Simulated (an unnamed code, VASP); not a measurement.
# One calculation of MgO, two programs

```xyz
2
Lattice="0.0000 2.1245 2.1245 2.1245 0.0000 2.1245 2.1245 2.1245 0.0000" Properties=species:S:1:pos:R:3 pbc="T T T"
Mg    0.0000    0.0000    0.0000
O     2.1245    2.1245    2.1245
```

Alike in both runs: task single point; functional LDA; k mesh 8 × 8 × 8; occupations gaussian, width 0.1 eV; no spin polarisation.

|  | VASP | unnamed code |
| --- | --- | --- |
| version | VASP 6.6.1 | unnamed code |
| potentials or method | VASP PAW LDA potentials, release 64 (Mg_sv, O), cutoff 600 eV | scalar-relativistic, plane waves, PAW |
| valence electrons in the cell | 16 | 16 |

VASP gave:

- gap on the k mesh at the Fermi level (eV): 4.43
- least direct gap on the mesh (eV): 4.43

Estimate the unnamed code's values.

gap on the k mesh at the Fermi level (eV): 4.41; least direct gap on the mesh (eV): 4.41.

LDA's correlation is that of Perdew and Zunger in VASP and of Perdew and Wang (1992) in the unnamed code.

Noted on VASP's run: the cutoff is short for stress, so the pressure is rough.

Cost of the runs:

- unnamed code: 0.24 s of wall time on 4 threads of an Intel Xeon 6975P-C (Granite Rapids), started by `dft run input.yaml --threads 4 --pin off --max-ram 10240MiB --backend cpu --events-out ev --progress --plain --runs-dir out`.

Each time is that of a single run on a shared host, so it is rough. A run may also have computed things that aren't shown. The unnamed code was a development build.
